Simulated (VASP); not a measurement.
A run of VASP 6.6.1 is set up as follows.

The input INCAR:

```
PREC     = Accurate       # precision mode
ENCUT    = 600            # plane-wave cutoff, eV
EDIFF    = 1E-8           # SCF threshold, eV
ISMEAR   = -1             # smearing method
SIGMA    = 0.15           # smearing width, eV
LREAL    = F              # projectors in reciprocal space
LASPH    = T              # aspherical terms in the spheres
NELM     = 60             # most SCF steps
ALGO     = Normal         # electronic algorithm
ISIF     = 3              # what is computed and relaxed
LWAVE    = F              # write WAVECAR
LCHARG   = T              # write CHGCAR
GGA      = CA             # functional
IBRION   = 6              # ionic algorithm
NFREE    = 2            
POTIM    = 0.015          # step
NSW      = 1              # ionic steps
```

KPOINTS

```
Automatic mesh
0
Gamma
  20 20 20
```

POSCAR

```
W
1.0
   -1.5516205041      1.5516205041      1.5516205041
    1.5516205041     -1.5516205041      1.5516205041
    1.5516205041      1.5516205041     -1.5516205041
W
1
Direct
    0.0000000000      0.0000000000      0.0000000000
```

Potentials or basis: VASP PAW LDA potentials, release 64 (W_sv).

Command:

```bash
$ cat potpaw_LDA.64/W_sv/POTCAR > POTCAR
$ mpirun -np 1 vasp_std > vasp.out
```

**Question.** Estimate the elastic constants C11, C12, C44.

**Answer.** 641, 264, 173 GPa.

**Question.** Predict the Voigt bulk modulus.

**Answer.** 390 GPa.

Clamped-ion elastic tensor (GPa):
```
641 264 264   0   0   0
264 641 264   0   0   0
264 264 641   0   0   0
  0   0   0 173   0   0
  0   0   0   0 173   0
  0   0   0   0   0 173
```

On the elastic constants: the cell is under a pressure of 13.3 GPa, the mean of the first three numbers on the first "in kB" line of OUTCAR. By the convention of its IBRION = 6 tables, VASP leaves the pressure out of the nine constants of the upper-left block (C11, C12, …, C33). The slopes of stress against strain, which give the moduli and decide stability, include it. So 13.3 GPa was added to those nine, and the others, such as C44, are unchanged. That makes C11 641 GPa in place of 627, and the Voigt bulk modulus 390 GPa in place of 376.

Caveat: the cell is under stress, which shifts elastic constants.

The LDA elastic-constant run behind this took 12 min of wall time on one MPI rank of Intel Xeon 6975P-C (Granite Rapids). The host was shared, so the time is rough.
